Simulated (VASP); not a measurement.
# BN in VASP: a series of runs

Runs on BN. Level: PBE. Tasks: single point.

Everything below comes from runs of VASP 6.6.1. Logs are shortened: lines on timing, memory, paths and dates and some standing lists are left out, and cuts for length are marked.

### Step 1. The cell of the first run

The cell holds a slab with vacuum, 2 atoms: a = 2.504 Å, b = 2.504 Å, c = 20.000 Å, α = 90.00°, β = 90.00°, γ = 120.00°.

### Step 2. Single point, PBE

INCAR reads:

```
ALGO = Normal
EDIFF = 1E-6
ENCUT = 520
GGA = PE
GGA_COMPAT = False
ISIF = 2
ISMEAR = 0
LASPH = True
LCHARG = False
LREAL = False
LWAVE = False
NBANDS = 11
NELM = 120
NELMDL = -8
PREC = Accurate
SIGMA = 0.01
```

KPOINTS reads:

```
k-points
0
Gamma
  9 9 1
```

POSCAR reads:

```
BN
1.0
    2.5040000000      0.0000000000      0.0000000000
   -1.2520000000      2.1685276111      0.0000000000
    0.0000000000      0.0000000000     20.0000000000
B N
1 1
Direct
    0.3333333333      0.6666666667      0.5000000000
    0.6666666667      0.3333333333      0.5000000000
```

Potentials or basis: VASP PAW PBE potentials, release 64 (B, N).

On the command line:

```bash
cat potpaw_PBE.64/B/POTCAR potpaw_PBE.64/N/POTCAR > POTCAR
mpirun -np 1 vasp_std > vasp.out
```

OUTCAR:

```text
EDIFF = 1E-6
   ENCUT = 520
   GGA = PE
   ISIF = 2
   ISMEAR = 0
   LASPH = True
   LREAL = False
   NELM = 120
   NELMDL = -8
   PREC = Accurate

 ion  position               nearest neighbor table
   1  0.333  0.667  0.500-   2 1.45   2 1.45   2 1.45
   2  0.667  0.333  0.500-   1 1.45   1 1.45   1 1.45

  LATTYP: Found a hexagonal cell.
 ALAT       =     2.5040000000
 C/A-ratio  =     7.9872204473

  Lattice vectors:

 A1 = (   2.5040000000,   0.0000000000,   0.0000000000)
 A2 = (  -1.2520000000,   2.1685276111,   0.0000000000)
 A3 = (   0.0000000000,   0.0000000000,  20.0000000000)

Analysis of symmetry for initial positions (statically):
=====================================================================
 Subroutine PRICEL returns:
 Original cell was already a primitive cell.

 Routine SETGRP: Setting up the symmetry group for a
 hexagonal supercell.

 Subroutine GETGRP returns: Found 12 space group operations
 (whereof 12 operations were pure point group operations)
 out of a pool of 24 trial point group operations.

The static configuration has the point symmetry D_3h.

Analysis of symmetry for dynamics (positions and initial velocities):
=====================================================================
 Subroutine PRICEL returns:
 Original cell was already a primitive cell.

 Routine SETGRP: Setting up the symmetry group for a
 hexagonal supercell.

 Subroutine GETGRP returns: Found 12 space group operations
 (whereof 12 operations were pure point group operations)
 out of a pool of 24 trial point group operations.

The dynamic configuration has the point symmetry D_3h.

 Subroutine INISYM returns: Found 12 space group operations
 (whereof 12 operations are pure point group operations),
 and found     1 'primitive' translations

----------------------------------------------------------------------------------------

                                     Primitive cell

  volume of cell :     108.5999

  direct lattice vectors                    reciprocal lattice vectors
     2.504000000  0.000000000  0.000000000     0.399361022  0.230571194  0.000000000
    -1.252000000  2.168527611  0.000000000     0.000000000  0.461142388  0.000000000
     0.000000000  0.000000000 20.000000000     0.000000000  0.000000000  0.050000000

  length of vectors
     2.504000000  2.504000000 20.000000000     0.461142388  0.461142388  0.050000000

  position of ions in fractional coordinates (direct lattice)
     0.333333333  0.666666667  0.500000000
     0.666666667  0.333333333  0.500000000

  ion indices of the primitive-cell ions
   primitive index   ion index
                 1           1
                 2           2

----------------------------------------------------------------------------------------

 KPOINTS: k-points

Automatic generation of k-mesh.
 Grid dimensions read from file:
 generate k-points for:    9    9    1

 Generating k-lattice:

  Cartesian coordinates                     Fractional coordinates (reciprocal lattice)
     0.044373447  0.025619022  0.000000000     0.111111111  0.000000000  0.000000000
     0.000000000  0.051238043  0.000000000     0.000000000  0.111111111  0.000000000
     0.000000000  0.000000000  0.050000000     0.000000000  0.000000000  1.000000000

  Length of vectors
     0.051238043  0.051238043  0.050000000

  Shift w.r.t. Gamma in fractional coordinates (k-lattice)
     0.000000000  0.000000000  0.000000000

 Subroutine IBZKPT returns following result:
 ===========================================

 Found     12 irreducible k-points:

 Following reciprocal coordinates:
            Coordinates               Weight
  0.000000  0.000000  0.000000      1.000000
  0.111111  0.000000  0.000000      6.000000
  0.222222  0.000000  0.000000      6.000000
  0.333333  0.000000  0.000000      6.000000
  0.444444  0.000000  0.000000      6.000000
  0.111111  0.111111  0.000000      6.000000
  0.222222  0.111111  0.000000     12.000000
  0.333333  0.111111  0.000000     12.000000
  0.444444  0.111111  0.000000      6.000000
  0.222222  0.222222  0.000000      6.000000
  0.333333  0.222222  0.000000     12.000000
  0.333333  0.333333  0.000000      2.000000
   k-points           NKPTS =     12   k-points in BZ     NKDIM =     12   number of bands    NBANDS=     11
   number of dos      NEDOS =    301   number of ions     NIONS =      2
   total plane-waves  NPLWV =  60000
   dimension x,y,z NGX =    20 NGY =   20 NGZ =  150
   dimension x,y,z NGXF=    40 NGYF=   40 NGZF=  300
   ions per type =               1   1
   NGX,Y,Z   is equivalent  to a cutoff of  13.28, 13.28, 12.47 a.u.
   NGXF,Y,Z  is equivalent  to a cutoff of  26.56, 26.56, 24.94 a.u.
 SYSTEM =  unknown system
   PREC   = accura    normal or accurate (medium, high low for compatibility)
   ISTART =      0    job   : 0-new  1-cont  2-samecut
   ICHARG =      2    charge: 1-file 2-atom 10-const
   ISPIN  =      1    spin polarized calculation?
   LNONCOLLINEAR =      F non collinear calculations
   LSORBIT =      F    spin-orbit coupling
   LASPH  =      T    aspherical Exc in radial PAW
   ENCUT  =  520.0 eV  38.22 Ry    6.18 a.u.   4.66  4.66 37.19*2*pi/ulx,y,z
   NELM   =    120;   NELMIN=  2; NELMDL= -8     # of ELM steps
   EDIFF  = 0.1E-05   stopping-criterion for ELM
   LREAL  =      F    real-space projection
   EDIFFG = 0.1E-04   stopping-criterion for IOM
   NSW    =      0    number of steps for IOM
   IBRION =     -1    ionic relax: 0-MD 1-quasi-New 2-CG
   NFREE  =      0    steps in history (QN), initial steepest desc. (CG)
   ISIF   =      2    stress and relaxation
   ISYM   =      2    0-nonsym 1-usesym 2-fastsym
   POTIM  = 0.5000    time-step for ionic-motion
   TEBEG  =    0.0;   TEEND  =   0.0 temperature during run
   PSTRESS=    0.0 pullay stress
   NELECT =       8.0000    total number of electrons
   NUPDOWN=      -1.0000    fix difference up-down
   EMIN   =  10.00;   EMAX   =-10.00  energy-range for DOS
   EFERMI =   0.00;   METHOD = LEGACY
   ISMEAR =     0;   SIGMA  =   0.01  broadening in eV -4-tet -1-fermi 0-gaus
   EFERMI_NEDOS =   21; number of points for ismear=-14 and -15
   IALGO  =     38    algorithm
   IMIX   =      4    mixing-type and parameters
     AMIX     =   0.40;   BMIX     =  1.00
     AMIX_MAG =   1.60;   BMIX_MAG =  1.00
  volume/ion in A,a.u.               =      54.30       366.43
  Fermi-wavevector in a.u.,A,eV,Ry     =   0.686270  1.296862  6.407890  0.470967
  Thomas-Fermi vector in A             =   1.766450
   LORBIT       =      0    0 simple, 1 ext, 2 COOP (PROOUT), +10 PAW based schemes
   GGA     = PE    functional components
   LHFCALC =     F    Hartree Fock is set to
   AEXX    =    0.0000 exact exchange contribution
   IVDW    =     0    specifies the selected vdW correction
   LEPSILON=     F    determine dielectric tensor
   LRPA    =     F    only Hartree local field effects (RPA)
 non-spin polarized calculation
 Gauss-broadening in eV      SIGMA  =   0.01
  energy-cutoff  :      520.00
  volume of cell :      108.60
 maximum number of plane-waves:      2967
 NGX is ok and might be reduce to    20
   NGX =  9   NGY =  9   NGZ = 75

 number of electron       7.9999999 magnetization

 Free energy of the ion-electron system (eV)
  ---------------------------------------------------
  ext. energy  EPLUGINS =         0.00000000
  ---------------------------------------------------
  free energy    TOTEN  =       -17.59912939 eV

  energy without entropy =      -17.59912939  energy(sigma->0) =      -17.59912939

 E-fermi :  -4.4095     XC(G=0):  -2.1205

 val. band max:       -4.4592065484   @ k =   0.3333   0.3333   0.0000
 cond. band min:       0.2217394403   @ k =   0.0000   0.0000   0.0000
 fundamental gap:      4.6809459887
 Fermi energy:        -4.4095050779

 k-point     1 :       0.0000    0.0000    0.0000
  band No.  band energies     occupation
      1     -22.1309      2.00000
      2      -9.7090      2.00000
      3      -5.8004      2.00000
      4      -5.8004      2.00000
      5       0.2217      0.00000
      6       1.1281      0.00000
      7       1.4780      0.00000
      8       2.4012      0.00000
      9       2.7603      0.00000
     10       4.4402      0.00000
     11       4.9250      0.00000

 k-point     2 :       0.1111    0.0000    0.0000
  band No.  band energies     occupation
      1     -21.8941      2.00000
      2      -9.3907      2.00000
      3      -6.7596      2.00000
      4      -6.2409      2.00000
      5       0.6267      0.00000
      6       1.5045      0.00000
      7       1.8737      0.00000
      8       2.7774      0.00000
      9       3.1586      0.00000
     10       4.7743      0.00000
     11       5.3200      0.00000

 k-point     3 :       0.2222    0.0000    0.0000
  band No.  band energies     occupation
      1     -21.2092      2.00000
      2      -8.9456      2.00000
      3      -8.4639      2.00000
      4      -7.1776      2.00000
      5       1.7816      0.00000
      6       2.5786      0.00000
      7       3.0546      0.00000
      8       3.8299      0.00000
      9       4.3134      0.00000
     10       5.2679      0.00000
     11       6.1664      0.00000
[... 99 lines left out ...]
 k-point    11 :       0.3333    0.2222    0.0000
  band No.  band energies     occupation
      1     -18.7948      2.00000
      2     -12.6109      2.00000
      3     -10.5747      2.00000
      4      -5.0028      2.00000
      5       0.6139      0.00000
      6       7.2434      0.00000
      7       8.0184      0.00000
      8       8.8445      0.00000
      9       9.1336      0.00000
     10       9.3122      0.00000
     11      10.1285      0.00000

 k-point    12 :       0.3333    0.3333    0.0000
  band No.  band energies     occupation
      1     -18.4628      2.00000
      2     -12.3720      2.00000
      3     -11.6259      2.00000
      4      -4.4592      2.00000
      5       0.2281      0.00000
      6       7.9140      0.00000
      7       8.9006      0.00000
      8      10.1734      0.00000
      9      10.6996      0.00000
     10      11.4927      0.00000
     11      11.9378      0.00000

------------------------ aborting loop because EDIFF is reached ----------------------------------------

  FORCE on cell =-STRESS in cart. coord.  units (eV):
  Direction    XX          YY          ZZ          XY          YZ          ZX
  --------------------------------------------------------------------------------------
  -------------------------------------------------------------------------------------
  Total        0.4099362      0.4099362     -0.0189403     -0.0000000      0.0000000      0.0000000
  in kB        6.0478017      6.0478017     -0.2794267     -0.0000000      0.0000000      0.0000000
  external PRESSURE =       3.9387256 kB  Pullay stress =       0.0000000 kB

 VOLUME and BASIS-vectors are now :
 -----------------------------------------------------------------------------
  energy-cutoff  :      520.00
  volume of cell :      108.60
      direct lattice vectors                 reciprocal lattice vectors
     2.504000000  0.000000000  0.000000000     0.399361022  0.230571194  0.000000000
    -1.252000000  2.168527611  0.000000000     0.000000000  0.461142388  0.000000000
     0.000000000  0.000000000 20.000000000     0.000000000  0.000000000  0.050000000

 POSITION                                       TOTAL-FORCE (eV/Angst)
 -----------------------------------------------------------------------------------
     -0.00000      1.44569     10.00000        -0.000000      0.000000      0.000000
      1.25200      0.72284     10.00000         0.000000      0.000000      0.000000
 -----------------------------------------------------------------------------------
    total drift:                               -0.000000      0.000000      0.000000

  FREE ENERGIE OF THE ION-ELECTRON SYSTEM (eV)
  ---------------------------------------------------
  free  energy   TOTEN  =       -17.5991293911 eV

  energy  without entropy=      -17.5991293911  energy(sigma->0) =      -17.59912939
```

It took 17 s on 1 thread of AMD EPYC 9R45 (Zen 5), shared host; peak memory 0.19 GiB.

Results:

* Free energy: -17.5991 eV
* Band gap on the k mesh: 4.68 eV, indirect (least direct gap 4.69 eV)

### Step 3. Single point, PBE

INCAR reads:

```
SYSTEM = BN
ALGO = Normal
EDIFF = 1E-6
ENCUT = 520
GGA = PE
GGA_COMPAT = .FALSE.
ISIF = 2
ISMEAR = 0
LASPH = .TRUE.
LCHARG = .FALSE.
LREAL = .FALSE.
LWAVE = .FALSE.
NBANDS = 11
NELM = 120
NELMDL = -8
PREC = Accurate
SIGMA = 0.01
```

KPOINTS reads:

```
k-points
0
G
  12 12 1
  0 0 0
```

POSCAR is that of step 2.

Potentials or basis: VASP PAW PBE potentials, release 64 (B, N).

On the command line:

```bash
cat potpaw_PBE.64/B/POTCAR potpaw_PBE.64/N/POTCAR > POTCAR
mpirun -np 1 vasp_std > vasp.out
```

It took 25 s on 1 thread of AMD EPYC 9R45 (Zen 5), shared host; peak memory 0.19 GiB.

Results (log left out):

```yaml
Free_energy: -17.5991 eV
Band_gap_on_the_k_mesh: 4.68 eV, indirect (least direct gap 4.69 eV)
```

Levels at points of the mesh, in eV from the valence-band top:
| k point | band 1 | band 2 | band 3 | band 4 | band 5 | band 6 | band 7 | band 8 | band 9 |
| --- | --- | --- | --- | --- | --- | --- | --- | --- | --- |
| (0.00, 0.00, 0.00) | -17.67 | -5.25 | -1.34 | -1.34 | 4.68 | 5.59 | 5.94 | 6.86 | 7.22 |
| (0.50, 0.00, 0.00) | -14.59 | -8.89 | -4.14 | -0.91 | 4.80 | 9.75 | 12.48 | 12.92 | 13.15 |

### Step 4. Single point, PBE

INCAR reads:

```
PREC = Accurate
ENCUT = 520
EDIFF = 1E-6
ISMEAR = 0
SIGMA = 0.01
LREAL = F
LASPH = T
NELM = 120
ALGO = Normal
ISIF = 2
LWAVE = F
LCHARG = F
GGA = PE
NBANDS = 11
GGA_COMPAT = F
NELMDL = -8
```

KPOINTS reads:

```
regular mesh
0
Gamma
  12 12 1
```

POSCAR is that of step 3.

On the command line:

```bash
cat potpaw_PBE.64/B/POTCAR potpaw_PBE.64/N/POTCAR > POTCAR
mpirun -np 1 vasp_std > vasp.out
```

It took 25 s on 1 thread of AMD EPYC 9R45 (Zen 5), shared host; peak memory 0.2 GiB.

Results (log left out):

```
Free energy            : -17.5991 eV
Band gap on the k mesh : 4.68 eV, indirect (least direct gap 4.69 eV)
```

Levels at points of the mesh, in eV from the valence-band top:
| k point | band 1 | band 2 | band 3 | band 4 | band 5 | band 6 | band 7 | band 8 |
| --- | --- | --- | --- | --- | --- | --- | --- | --- |
| (0.00, 0.00, 0.00) | -17.67 | -5.25 | -1.34 | -1.34 | 4.68 | 5.59 | 5.94 | 6.86 |
| (0.50, 0.00, 0.00) | -14.59 | -8.89 | -4.14 | -0.91 | 4.80 | 9.75 | 12.48 | 12.92 |
